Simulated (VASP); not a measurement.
# Ti3C (Fm-3m) in VASP: relaxation of cell and atoms with PBE

Aim: the relaxation of cell and atoms of Ti3C with PBE.

All numbers are computed with VASP 6.6.1; they aren't measurements. Logs are shortened: lines on timing, memory, paths and dates and some standing lists are left out, and cuts for length are marked.

### 1 The cell of the first run

It takes space group Fm-3m (No. 225, cubic). The conventional cell has a = 6.238 Å, b = 6.238 Å, c = 6.238 Å, α = 90.00°, β = 90.00°, γ = 90.00°. Within 3.6 Å of Ti (site symmetry -43m) lie 10 Ti at 2.70 to 3.12 Å and 4 C at 2.70 Å. Ti (site symmetry m-3m) has 8 Ti at 2.70 Å and 6 C at 3.12 Å within 3.6 Å. Within 3.6 Å of C (site symmetry m-3m) lie 14 Ti at 2.70 to 3.12 Å.

The cell was generated, and may not be a known phase.

### 2 Relaxation of cell and atoms, PBE

Contents of INCAR:

```
PREC = Accurate
ENCUT = 600
EDIFF = 1E-7
ISMEAR = 0
SIGMA = 0.2
LREAL = False
LASPH = True
NELM = 120
ALGO = Normal
ISIF = 3
LWAVE = False
LCHARG = False
GGA = PE
IBRION = 2
NSW = 36
EDIFFG = -0.08
GGA_COMPAT = False
NELMIN = 4
```

Contents of KPOINTS:

```
regular mesh
0
Gamma
  5 5 5
```

Contents of POSCAR:

```
Ti3C
1.0
    0.0000000000      3.1192225500      3.1192225500
    3.1192225500      0.0000000000      3.1192225500
    3.1192225500      3.1192225500      0.0000000000
Ti C
3 1
Direct
    0.2500000000      0.2500000000      0.2500000000
    0.7500000000      0.7500000000      0.7500000000
    0.5000000000      0.5000000000      0.5000000000
    0.0000000000      0.0000000000      0.0000000000
```

Potentials or basis: VASP PAW PBE potentials, release 64 (Ti_sv, C).

Run with:

```
$ cat potpaw_PBE.64/Ti_sv/POTCAR potpaw_PBE.64/C/POTCAR > POTCAR
$ mpirun -np 1 vasp_std > vasp.out
```

OUTCAR:

```text
PREC = Accurate
   ENCUT = 600
   EDIFF = 1E-7
   ISMEAR = 0
   LREAL = False
   LASPH = True
   NELM = 120
   ISIF = 3
   GGA = PE
   IBRION = 2
   NSW = 36
   EDIFFG = -0.08
   NELMIN = 4

 ion  position               nearest neighbor table
   1  0.250  0.250  0.250-   3 2.70   3 2.70   3 2.70   3 2.70
   2  0.750  0.750  0.750-   3 2.70   3 2.70   3 2.70   3 2.70
   3  0.500  0.500  0.500-   1 2.70   1 2.70   1 2.70   1 2.70   2 2.70   2 2.70   2 2.70   2 2.70

   4  0.000  0.000  0.000-

  LATTYP: Found a face centered cubic cell.
 ALAT       =     6.2384451000

  Lattice vectors:

 A1 = (   0.0000000000,   3.1192225500,   3.1192225500)
 A2 = (   3.1192225500,   0.0000000000,   3.1192225500)
 A3 = (   3.1192225500,   3.1192225500,   0.0000000000)

Analysis of symmetry for initial positions (statically):
=====================================================================
 Subroutine PRICEL returns:
 Original cell was already a primitive cell.

 Routine SETGRP: Setting up the symmetry group for a
 face centered cubic supercell.

 Subroutine GETGRP returns: Found 48 space group operations
 (whereof 48 operations were pure point group operations)
 out of a pool of 48 trial point group operations.

The static configuration has the point symmetry O_h .

Analysis of symmetry for dynamics (positions and initial velocities):
=====================================================================
 Subroutine PRICEL returns:
 Original cell was already a primitive cell.

 Routine SETGRP: Setting up the symmetry group for a
 face centered cubic supercell.

 Subroutine GETGRP returns: Found 48 space group operations
 (whereof 48 operations were pure point group operations)
 out of a pool of 48 trial point group operations.

The dynamic configuration has the point symmetry O_h .

 Subroutine INISYM returns: Found 48 space group operations
 (whereof 48 operations are pure point group operations),
 and found     1 'primitive' translations

----------------------------------------------------------------------------------------

                                     Primitive cell

  volume of cell :      60.6973

  direct lattice vectors                    reciprocal lattice vectors
     0.000000000  3.119222550  3.119222550    -0.160296353  0.160296353  0.160296353
     3.119222550  0.000000000  3.119222550     0.160296353 -0.160296353  0.160296353
     3.119222550  3.119222550  0.000000000     0.160296353  0.160296353 -0.160296353

  length of vectors
     4.411246834  4.411246834  4.411246834     0.277641428  0.277641428  0.277641428

  position of ions in fractional coordinates (direct lattice)
     0.250000000  0.250000000  0.250000000
     0.750000000  0.750000000  0.750000000
     0.500000000  0.500000000  0.500000000
     0.000000000  0.000000000  0.000000000

  ion indices of the primitive-cell ions
   primitive index   ion index
                 1           1
                 2           2
                 3           3
                 4           4

----------------------------------------------------------------------------------------

 KPOINTS: regular mesh

Automatic generation of k-mesh.
 Grid dimensions read from file:
 generate k-points for:    5    5    5

 Generating k-lattice:

  Cartesian coordinates                     Fractional coordinates (reciprocal lattice)
    -0.032059271  0.032059271  0.032059271     0.200000000  0.000000000  0.000000000
     0.032059271 -0.032059271  0.032059271     0.000000000  0.200000000  0.000000000
     0.032059271  0.032059271 -0.032059271     0.000000000  0.000000000  0.200000000

  Length of vectors
     0.055528286  0.055528286  0.055528286

  Shift w.r.t. Gamma in fractional coordinates (k-lattice)
     0.000000000  0.000000000  0.000000000

 Subroutine IBZKPT returns following result:
 ===========================================

 Found     10 irreducible k-points:

 Following reciprocal coordinates:
            Coordinates               Weight
  0.000000  0.000000  0.000000      1.000000
  0.200000  0.000000  0.000000      8.000000
  0.400000  0.000000  0.000000      8.000000
  0.200000  0.200000  0.000000      6.000000
  0.400000  0.200000  0.000000     24.000000
 -0.400000  0.200000  0.000000     24.000000
 -0.200000  0.200000  0.000000     12.000000
  0.400000  0.400000  0.000000      6.000000
 -0.400000  0.400000  0.000000     12.000000
 -0.400000  0.400000  0.200000     24.000000
   k-points           NKPTS =     10   k-points in BZ     NKDIM =     10   number of bands    NBANDS=     24
   number of dos      NEDOS =    301   number of ions     NIONS =      4
   total plane-waves  NPLWV =  46656
   dimension x,y,z NGX =    36 NGY =   36 NGZ =   36
   dimension x,y,z NGXF=    72 NGYF=   72 NGZF=   72
   ions per type =               3   1
   NGX,Y,Z   is equivalent  to a cutoff of  13.57, 13.57, 13.57 a.u.
   NGXF,Y,Z  is equivalent  to a cutoff of  27.13, 27.13, 27.13 a.u.
 SYSTEM =  unknown system
   PREC   = accura    normal or accurate (medium, high low for compatibility)
   ISTART =      0    job   : 0-new  1-cont  2-samecut
   ICHARG =      2    charge: 1-file 2-atom 10-const
   ISPIN  =      1    spin polarized calculation?
   LNONCOLLINEAR =      F non collinear calculations
   LSORBIT =      F    spin-orbit coupling
   LASPH  =      T    aspherical Exc in radial PAW
   ENCUT  =  600.0 eV  44.10 Ry    6.64 a.u.   8.81  8.81  8.81*2*pi/ulx,y,z
   NELM   =    120;   NELMIN=  4; NELMDL= -5     # of ELM steps
   EDIFF  = 0.1E-06   stopping-criterion for ELM
   LREAL  =      F    real-space projection
   EDIFFG = -.8E-01   stopping-criterion for IOM
   NSW    =     36    number of steps for IOM
   IBRION =      2    ionic relax: 0-MD 1-quasi-New 2-CG
   NFREE  =      1    steps in history (QN), initial steepest desc. (CG)
   ISIF   =      3    stress and relaxation
   ISYM   =      2    0-nonsym 1-usesym 2-fastsym
   POTIM  = 0.5000    time-step for ionic-motion
   TEBEG  =    0.0;   TEEND  =   0.0 temperature during run
   PSTRESS=    0.0 pullay stress
   NELECT =      40.0000    total number of electrons
   NUPDOWN=      -1.0000    fix difference up-down
   EMIN   =  10.00;   EMAX   =-10.00  energy-range for DOS
   EFERMI =   0.00;   METHOD = LEGACY
   ISMEAR =     0;   SIGMA  =   0.20  broadening in eV -4-tet -1-fermi 0-gaus
   EFERMI_NEDOS =   21; number of points for ismear=-14 and -15
   IALGO  =     38    algorithm
   IMIX   =      4    mixing-type and parameters
     AMIX     =   0.40;   BMIX     =  1.00
     AMIX_MAG =   1.60;   BMIX_MAG =  1.00
  volume/ion in A,a.u.               =      15.17       102.40
  Fermi-wavevector in a.u.,A,eV,Ry     =   1.424640  2.692179 27.614373  2.029599
  Thomas-Fermi vector in A             =   2.545109
   LORBIT       =      0    0 simple, 1 ext, 2 COOP (PROOUT), +10 PAW based schemes
   GGA     = PE    functional components
   LHFCALC =     F    Hartree Fock is set to
   AEXX    =    0.0000 exact exchange contribution
   IVDW    =     0    specifies the selected vdW correction
   LEPSILON=     F    determine dielectric tensor
   LRPA    =     F    only Hartree local field effects (RPA)
 conjugate gradient relaxation of ions
 non-spin polarized calculation
 Gauss-broadening in eV      SIGMA  =   0.20
  energy-cutoff  :      600.00
  volume of cell :       60.70
 maximum number of plane-waves:      2085
   NGX = 17   NGY = 17   NGZ = 17

--------------------------------------- Ionic step        1  -------------------------------------------

 number of electron      39.9999990 magnetization

 Free energy of the ion-electron system (eV)
  ---------------------------------------------------
  ext. energy  EPLUGINS =         0.00000000
  ---------------------------------------------------
  free energy    TOTEN  =       -29.47339016 eV

  energy without entropy =      -29.34366403  energy(sigma->0) =      -29.40852709

------------------------ aborting loop because EDIFF is reached ----------------------------------------

  FORCE on cell =-STRESS in cart. coord.  units (eV):
  Direction    XX          YY          ZZ          XY          YZ          ZX
  --------------------------------------------------------------------------------------
  -------------------------------------------------------------------------------------
  Total       -6.2893337     -6.2893337     -6.2893337     -0.0000000      0.0000000     -0.0000000
  in kB     -166.0145456   -166.0145456   -166.0145456     -0.0000000      0.0000000     -0.0000000
  external PRESSURE =    -166.0145456 kB  Pullay stress =       0.0000000 kB
[... 23 lines left out ...]
  energy  without entropy=      -29.3436640261  energy(sigma->0) =      -29.40852709

--------------------------------------- Ionic step        2  -------------------------------------------

 number of electron      40.0000000 magnetization

 E-fermi :  10.6402     XC(G=0): -12.6641

 val. band max:       10.6400947116   @ k =  -0.2000   0.2000   0.0000
 cond. band min:      10.6773803101   @ k =   0.2000   0.2000   0.0000
 fundamental gap:      0.0372855985
 Fermi energy:        10.6401837453

 k-point     1 :       0.0000    0.0000    0.0000
  band No.  band energies     occupation
      1     -45.8079      2.00000
      2     -45.5401      2.00000
      3     -44.8958      2.00000
      4     -22.1369      2.00000
      5     -22.1369      2.00000
      6     -22.1369      2.00000
[... 294 lines left out ...]
  energy  without entropy=      -29.8760800852  energy(sigma->0) =      -29.92639551

--------------------------------------- Ionic step        3  -------------------------------------------

 number of electron      40.0000004 magnetization

 Free energy of the ion-electron system (eV)
  ---------------------------------------------------
  ext. energy  EPLUGINS =         0.00000000
  ---------------------------------------------------
  free energy    TOTEN  =       -30.06613923 eV

  energy without entropy =      -29.96153099  energy(sigma->0) =      -30.01383511

 E-fermi :   9.8928     XC(G=0): -12.3502

 val. band max:        9.8849021657   @ k =  -0.2000   0.2000   0.0000
 cond. band min:       9.9121155644   @ k =   0.2000   0.2000   0.0000
 fundamental gap:      0.0272133987
 Fermi energy:         9.8928098401

 k-point     1 :       0.0000    0.0000    0.0000
  band No.  band energies     occupation
      1     -46.6211      2.00000
      2     -46.4261      2.00000
      3     -45.7714      2.00000
      4     -22.9532      2.00000
      5     -22.9532      2.00000
      6     -22.9532      2.00000
[... 290 lines left out ...]
  FREE ENERGIE OF THE ION-ELECTRON SYSTEM (eV)
  ---------------------------------------------------
  free  energy   TOTEN  =       -30.0661392319 eV

  energy  without entropy=      -29.9615309925  energy(sigma->0) =      -30.01383511

 reached required accuracy - stopping structural energy minimisation
```

Run time: 61 s. Hardware: 1 thread of Intel Xeon (Emerald Rapids), shared host; peak memory 0.22 GiB.

Results:

```
Free energy                           : -30.0661 eV
Relaxed volume                        : 12.73 Å³/atom
Relaxed cell                          : a = 4.161 Å, b = 4.161 Å, c = 4.161 Å, α = 60.00°, β = 60.00°, γ = 60.00°
Space group after relaxing (to 0.1 Å) : Fm-3m (No. 225)
Energy gained by relaxing             : 148.2 meV/atom
Ionic steps                           : 3
Pressure after relaxing               : 0.2 GPa
Band gap on the k mesh                : zero (bands 20 and 21 overlap by 0.56 eV)
```

Step by step:
```tsv
step	energy change (eV)	largest force (eV/Å)	pressure (GPa)	volume (Å³)
1	0.0000	0.0000	-16.60	60.70
2	-0.5033	0.0000	9.64	47.91
3	-0.5927	0.0000	0.23	50.94
```

Final structure:
```cif
data_structure
_symmetry_space_group_name_H-M 'P 1'
_symmetry_Int_Tables_number 1
_cell_length_a 4.1608
_cell_length_b 4.1608
_cell_length_c 4.1608
_cell_angle_alpha 60.000
_cell_angle_beta 60.000
_cell_angle_gamma 60.000
_cell_volume 50.94
loop_
_atom_site_label
_atom_site_type_symbol
_atom_site_fract_x
_atom_site_fract_y
_atom_site_fract_z
_atom_site_occupancy
Ti1 Ti 0.25000 0.25000 0.25000 1
Ti2 Ti 0.75000 0.75000 0.75000 1
Ti3 Ti 0.50000 0.50000 0.50000 1
C1 C 0.00000 0.00000 0.00000 1
```

Caveat: the volume moved by over 15 % at a fixed basis, so the end points are rough.

The gap in the log of VASP goes by the Fermi energy; the results here count the filled bands.